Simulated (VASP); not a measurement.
# MnSi (P2_13) in VASP: single point with PBEsol

Aim: the single point of MnSi with PBEsol.

Everything below comes from runs of VASP 6.6.1. Logs are shortened: lines on timing, memory, paths and dates and some standing lists are left out, and cuts for length are marked.

### 1 The cell of the first run

Symmetry: P2_13, No. 198, cubic system. The conventional cell has a = 4.471 Å, b = 4.471 Å, c = 4.471 Å, α = 90.00°, β = 90.00°, γ = 90.00°. Mn (site symmetry 3) has 7 Si at 2.26 to 2.50 Å and 6 Mn at 2.74 Å within 3.0 Å. Si (site symmetry 3) has 7 Mn at 2.26 to 2.50 Å and 6 Si at 2.76 Å within 3.0 Å.

### 2 Single point, PBEsol, collinear spin, ferromagnetic start

INCAR reads:

```
SYSTEM = MnSi
ALGO = Normal
EDIFF = 1E-7
ENCUT = 520
GGA = PS
ISIF = 2
ISMEAR = 0
ISPIN = 2
LASPH = .True.
LCHARG = .False.
LMAXMIX = 4
LORBIT = 11
LREAL = .False.
LWAVE = .False.
MAGMOM = 1 1 1 1 0 0 0 0
NBANDS = 48
NELM = 150
PREC = Accurate
SIGMA = 0.05
```

KPOINTS reads:

```
k-points
0
Gamma
  8 8 8
  0 0 0
```

POSCAR reads:

```
MnSi
1.0
    4.4714787734      0.0000000000      0.0000000000
    0.0000000000      4.4714787734      0.0000000000
    0.0000000000      0.0000000000      4.4714787734
Mn Si
4 4
Direct
    0.1370079582      0.1370079582      0.1370079582
    0.3629920418      0.8629920418      0.6370079582
    0.6370079582      0.3629920418      0.8629920418
    0.8629920418      0.6370079582      0.3629920418
    0.8453729113      0.8453729113      0.8453729113
    0.6546270887      0.1546270887      0.3453729113
    0.3453729113      0.6546270887      0.1546270887
    0.1546270887      0.3453729113      0.6546270887
```

Potentials or basis: VASP PAW PBE potentials, release 64 (Mn_pv, Si).

Started as:

```
cat potpaw_PBE.64/Mn_pv/POTCAR potpaw_PBE.64/Si/POTCAR > POTCAR
mpirun -np 1 vasp_std > vasp.out
```

OUTCAR:

```text
SYSTEM = MnSi
   EDIFF = 1E-7
   ENCUT = 520
   GGA = PS
   ISIF = 2
   ISMEAR = 0
   ISPIN = 2
   LASPH = .True.
   LORBIT = 11
   LREAL = .False.
   NELM = 150
   PREC = Accurate

 ion  position               nearest neighbor table
   1  0.137  0.137  0.137-   5 2.26   7 2.35   6 2.35   8 2.35   7 2.50   8 2.50   6 2.50   3 2.74
                             4 2.74   2 2.74   2 2.74   4 2.74   3 2.74
   2  0.363  0.863  0.637-   6 2.26   8 2.35   7 2.35   5 2.35   7 2.50   8 2.50   5 2.50   1 2.74
                             1 2.74   3 2.74   3 2.74   4 2.74   4 2.74
   3  0.637  0.363  0.863-   7 2.26   5 2.35   6 2.35   8 2.35   8 2.50   6 2.50   5 2.50   1 2.74
                             4 2.74   2 2.74   2 2.74   4 2.74   1 2.74
   4  0.863  0.637  0.363-   8 2.26   6 2.35   7 2.35   5 2.35   6 2.50   5 2.50   7 2.50   1 2.74
                             3 2.74   2 2.74   1 2.74   2 2.74   3 2.74
   5  0.845  0.845  0.845-   1 2.26   3 2.35   2 2.35   4 2.35   3 2.50   4 2.50   2 2.50   6 2.76
                             7 2.76   8 2.76   6 2.76   8 2.76   7 2.76
   6  0.655  0.155  0.345-   2 2.26   4 2.35   3 2.35   1 2.35   3 2.50   4 2.50   1 2.50   8 2.76
                             5 2.76   5 2.76   7 2.76   7 2.76   8 2.76
   7  0.345  0.655  0.155-   3 2.26   1 2.35   2 2.35   4 2.35   4 2.50   2 2.50   1 2.50   8 2.76
                             5 2.76   8 2.76   6 2.76   6 2.76   5 2.76
   8  0.155  0.345  0.655-   4 2.26   2 2.35   3 2.35   1 2.35   2 2.50   1 2.50   3 2.50   7 2.76
                             5 2.76   7 2.76   5 2.76   6 2.76   6 2.76

  LATTYP: Found a simple cubic cell.
 ALAT       =     4.4714787734

  Lattice vectors:

 A1 = (   4.4714787734,   0.0000000000,   0.0000000000)
 A2 = (   0.0000000000,   4.4714787734,   0.0000000000)
 A3 = (   0.0000000000,   0.0000000000,   4.4714787734)

Analysis of symmetry for initial positions (statically):
=====================================================================
 Subroutine PRICEL returns:
 Original cell was already a primitive cell.

 Routine SETGRP: Setting up the symmetry group for a
 simple cubic supercell.

 Subroutine GETGRP returns: Found 12 space group operations
 (whereof  3 operations were pure point group operations)
 out of a pool of 48 trial point group operations.

The static configuration has the point symmetry C_3 .
 The point group associated with its full space group is T   .

Analysis of symmetry for dynamics (positions and initial velocities):
=====================================================================
 Subroutine PRICEL returns:
 Original cell was already a primitive cell.

 Routine SETGRP: Setting up the symmetry group for a
 simple cubic supercell.

 Subroutine GETGRP returns: Found 12 space group operations
 (whereof  3 operations were pure point group operations)
 out of a pool of 48 trial point group operations.

The dynamic configuration has the point symmetry C_3 .
 The point group associated with its full space group is T   .

Analysis of structural, dynamic, and magnetic symmetry:
=====================================================================
 Subroutine PRICEL returns:
 Original cell was already a primitive cell.

 Routine SETGRP: Setting up the symmetry group for a
 simple cubic supercell.

 Subroutine GETGRP returns: Found 12 space group operations
 (whereof  3 operations were pure point group operations)
 out of a pool of 48 trial point group operations.

The overall configuration has the point symmetry C_3 .
 The point group associated with its full space group is T   .

 Subroutine INISYM returns: Found 12 space group operations
 (whereof  3 operations are pure point group operations),
 and found     1 'primitive' translations

----------------------------------------------------------------------------------------

                                     Primitive cell

  volume of cell :      89.4033

  direct lattice vectors                    reciprocal lattice vectors
     4.471478773  0.000000000  0.000000000     0.223639662  0.000000000  0.000000000
     0.000000000  4.471478773  0.000000000     0.000000000  0.223639662  0.000000000
     0.000000000  0.000000000  4.471478773     0.000000000  0.000000000  0.223639662

  length of vectors
     4.471478773  4.471478773  4.471478773     0.223639662  0.223639662  0.223639662

  position of ions in fractional coordinates (direct lattice)
     0.137007958  0.137007958  0.137007958
     0.362992042  0.862992042  0.637007958
     0.637007958  0.362992042  0.862992042
     0.862992042  0.637007958  0.362992042
     0.845372911  0.845372911  0.845372911
     0.654627089  0.154627089  0.345372911
     0.345372911  0.654627089  0.154627089
     0.154627089  0.345372911  0.654627089

  ion indices of the primitive-cell ions
   primitive index   ion index
                 1           1
                 2           2
                 3           3
                 4           4
                 5           5
                 6           6
                 7           7
                 8           8

----------------------------------------------------------------------------------------

 KPOINTS: k-points

Automatic generation of k-mesh.
 Grid dimensions read from file:
 generate k-points for:    8    8    8

 Generating k-lattice:

  Cartesian coordinates                     Fractional coordinates (reciprocal lattice)
     0.027954958  0.000000000  0.000000000     0.125000000  0.000000000  0.000000000
     0.000000000  0.027954958  0.000000000     0.000000000  0.125000000  0.000000000
     0.000000000  0.000000000  0.027954958     0.000000000  0.000000000  0.125000000

  Length of vectors
     0.027954958  0.027954958  0.027954958

  Shift w.r.t. Gamma in fractional coordinates (k-lattice)
     0.000000000  0.000000000  0.000000000

 Subroutine IBZKPT returns following result:
 ===========================================

 Found     45 irreducible k-points:

 Following reciprocal coordinates:
            Coordinates               Weight
  0.000000  0.000000  0.000000      1.000000
  0.125000  0.000000  0.000000      6.000000
  0.250000  0.000000  0.000000      6.000000
  0.375000  0.000000  0.000000      6.000000
  0.500000  0.000000  0.000000      3.000000
  0.125000  0.125000  0.000000     12.000000
[... 16 lines left out ...]
  0.250000  0.125000  0.125000     24.000000
  0.375000  0.125000  0.125000     24.000000
 [... further k-points ...]
   k-points           NKPTS =     45   k-points in BZ     NKDIM =     45   number of bands    NBANDS=     48
   number of dos      NEDOS =    301   number of ions     NIONS =      8
   total plane-waves  NPLWV =  46656
   dimension x,y,z NGX =    36 NGY =   36 NGZ =   36
   dimension x,y,z NGXF=    72 NGYF=   72 NGZF=   72
   ions per type =               4   4
   NGX,Y,Z   is equivalent  to a cutoff of  13.38, 13.38, 13.38 a.u.
   NGXF,Y,Z  is equivalent  to a cutoff of  26.77, 26.77, 26.77 a.u.
 SYSTEM =  MnSi
   PREC   = accura    normal or accurate (medium, high low for compatibility)
   ISTART =      0    job   : 0-new  1-cont  2-samecut
   ICHARG =      2    charge: 1-file 2-atom 10-const
   ISPIN  =      2    spin polarized calculation?
   LNONCOLLINEAR =      F non collinear calculations
   LSORBIT =      F    spin-orbit coupling
   LASPH  =      T    aspherical Exc in radial PAW
   ENCUT  =  520.0 eV  38.22 Ry    6.18 a.u.   8.31  8.31  8.31*2*pi/ulx,y,z
   NELM   =    150;   NELMIN=  2; NELMDL= -5     # of ELM steps
   EDIFF  = 0.1E-06   stopping-criterion for ELM
   LREAL  =      F    real-space projection
   EDIFFG = 0.1E-05   stopping-criterion for IOM
   NSW    =      0    number of steps for IOM
   IBRION =     -1    ionic relax: 0-MD 1-quasi-New 2-CG
   NFREE  =      0    steps in history (QN), initial steepest desc. (CG)
   ISIF   =      2    stress and relaxation
   ISYM   =      2    0-nonsym 1-usesym 2-fastsym
   POTIM  = 0.5000    time-step for ionic-motion
   TEBEG  =    0.0;   TEEND  =   0.0 temperature during run
   PSTRESS=    0.0 pullay stress
   NELECT =      68.0000    total number of electrons
   NUPDOWN=      -1.0000    fix difference up-down
   EMIN   =  10.00;   EMAX   =-10.00  energy-range for DOS
   EFERMI =   0.00;   METHOD = LEGACY
   ISMEAR =     0;   SIGMA  =   0.05  broadening in eV -4-tet -1-fermi 0-gaus
   EFERMI_NEDOS =   21; number of points for ismear=-14 and -15
   IALGO  =     38    algorithm
   IMIX   =      4    mixing-type and parameters
     AMIX     =   0.40;   BMIX     =  1.00
     AMIX_MAG =   1.60;   BMIX_MAG =  1.00
  volume/ion in A,a.u.               =      11.18        75.42
  Fermi-wavevector in a.u.,A,eV,Ry     =   1.494376  2.823962 30.383992  2.233160
  Thomas-Fermi vector in A             =   2.606657
   LORBIT       =     11    0 simple, 1 ext, 2 COOP (PROOUT), +10 PAW based schemes
   GGA     = PS    functional components
   LHFCALC =     F    Hartree Fock is set to
   AEXX    =    0.0000 exact exchange contribution
   IVDW    =     0    specifies the selected vdW correction
   LEPSILON=     F    determine dielectric tensor
   LRPA    =     F    only Hartree local field effects (RPA)
 spin polarized calculation
 Gauss-broadening in eV      SIGMA  =   0.05
  energy-cutoff  :      520.00
  volume of cell :       89.40
 maximum number of plane-waves:      2469
 NGX is ok and might be reduce to    36

 number of electron      68.0000014 magnetization       3.7376324

 Free energy of the ion-electron system (eV)
  ---------------------------------------------------
  ext. energy  EPLUGINS =         0.00000000
  ---------------------------------------------------
  free energy    TOTEN  =       -66.31083149 eV

  energy without entropy =      -66.30442004  energy(sigma->0) =      -66.30762577

 E-fermi :  11.4402     XC(G=0): -13.0846

 val. band max:       11.4393474869   @ k =  -0.3750   0.5000   0.2500
 cond. band min:      11.4418357015   @ k =   0.5000   0.3750   0.2500
 fundamental gap:      0.0024882146
 Fermi energy:        11.4402393444

 spin component 1

 k-point     1 :       0.0000    0.0000    0.0000
  band No.  band energies     occupation
      1     -36.7538      1.00000
      2     -36.7538      1.00000
      3     -36.7538      1.00000
      4     -36.6728      1.00000
      5     -36.6728      1.00000
      6     -36.6728      1.00000
[... 38 lines left out ...]
     45      15.8352      0.00000
     46      15.8352      0.00000
[... 1086 lines left out ...]
      6     -36.6748      1.00000
[... 38 lines left out ...]
     45      15.8092      0.00000
     46      16.5841      0.00000

 [... further k-points ...]

 spin component 2

 k-point     1 :       0.0000    0.0000    0.0000
  band No.  band energies     occupation
      1     -35.8191      1.00000
      2     -35.8191      1.00000
      3     -35.8191      1.00000
      4     -35.7194      1.00000
      5     -35.6224      1.00000
      6     -35.6224      1.00000
[... 38 lines left out ...]
     45      16.4343      0.00000
     46      16.4343      0.00000
[... 1086 lines left out ...]
      6     -35.6383      1.00000
[... 38 lines left out ...]
     45      16.2436      0.00000
     46      16.9224      0.00000

 [... further k-points ...]

 [bands above 46 left out]

------------------------ aborting loop because EDIFF is reached ----------------------------------------

  FORCE on cell =-STRESS in cart. coord.  units (eV):
  Direction    XX          YY          ZZ          XY          YZ          ZX
  --------------------------------------------------------------------------------------
  -------------------------------------------------------------------------------------
  Total        0.0997120      0.0997120      0.0997120      0.0000000      0.0000000      0.0000000
  in kB        1.7869170      1.7869170      1.7869170      0.0000000      0.0000000      0.0000000
  external PRESSURE =       1.7869170 kB  Pullay stress =       0.0000000 kB

 VOLUME and BASIS-vectors are now :
 -----------------------------------------------------------------------------
  energy-cutoff  :      520.00
  volume of cell :       89.40
      direct lattice vectors                 reciprocal lattice vectors
     4.471478773  0.000000000  0.000000000     0.223639662  0.000000000  0.000000000
     0.000000000  4.471478773  0.000000000     0.000000000  0.223639662  0.000000000
     0.000000000  0.000000000  4.471478773     0.000000000  0.000000000  0.223639662

 POSITION                                       TOTAL-FORCE (eV/Angst)
 -----------------------------------------------------------------------------------
      0.61263      0.61263      0.61263         0.009726      0.009726      0.009726
      1.62311      3.85885      2.84837        -0.009726     -0.009726      0.009726
      2.84837      1.62311      3.85885         0.009726     -0.009726     -0.009726
      3.85885      2.84837      1.62311        -0.009726      0.009726     -0.009726
      3.78007      3.78007      3.78007        -0.000637     -0.000637     -0.000637
      2.92715      0.69141      1.54433         0.000637      0.000637     -0.000637
      1.54433      2.92715      0.69141        -0.000637      0.000637      0.000637
      0.69141      1.54433      2.92715         0.000637     -0.000637      0.000637
 -----------------------------------------------------------------------------------
    total drift:                               -0.000001     -0.000001     -0.000000

  FREE ENERGIE OF THE ION-ELECTRON SYSTEM (eV)
  ---------------------------------------------------
  free  energy   TOTEN  =       -66.3108314925 eV

  energy  without entropy=      -66.3044200411  energy(sigma->0) =      -66.30762577

 total charge

# of ion       s       p       d       tot
------------------------------------------
    1        0.348   6.413   5.331  12.092
    2        0.348   6.413   5.331  12.092
    3        0.348   6.413   5.331  12.092
    4        0.348   6.413   5.331  12.092
    5        0.744   0.923   0.000   1.668
    6        0.744   0.923   0.000   1.668
    7        0.744   0.923   0.000   1.668
    8        0.744   0.923   0.000   1.668
--------------------------------------------------
tot          4.369  29.347  21.323  55.039

 magnetization (x)

# of ion       s       p       d       tot
------------------------------------------
    1        0.000   0.006   0.972   0.979
    2        0.000   0.006   0.972   0.979
    3        0.000   0.006   0.972   0.979
    4        0.000   0.006   0.972   0.979
    5       -0.011  -0.030   0.000  -0.041
    6       -0.011  -0.030   0.000  -0.041
    7       -0.011  -0.030   0.000  -0.041
    8       -0.011  -0.030   0.000  -0.041
--------------------------------------------------
tot         -0.044  -0.095   3.890   3.750
```

It used 310 s of CPU time on 1 thread of Intel Xeon 8481C (shared host).

Results:

```
Free energy                                           : -66.3108 eV
Pressure                                              : 0.2 GPa
Largest force                                         : 0.017 eV/Å
Net moment                                            : 3.74 μB per cell
Site moments                                          : Mn +0.98; Si -0.04 μB
Valence electrons inside the program's atomic spheres : Mn 12.09; Si 1.67
```

Forces on the atoms (eV/Å):
```
Mn   0.010  0.010  0.010
Mn  -0.010 -0.010  0.010
Mn   0.010 -0.010 -0.010
Mn  -0.010  0.010 -0.010
Si  -0.001 -0.001 -0.001
Si   0.001  0.001 -0.001
Si  -0.001  0.001  0.001
Si   0.001 -0.001  0.001
```

Caveat: the PAW data sets were made with another functional, which shifts forces and pressure a little.
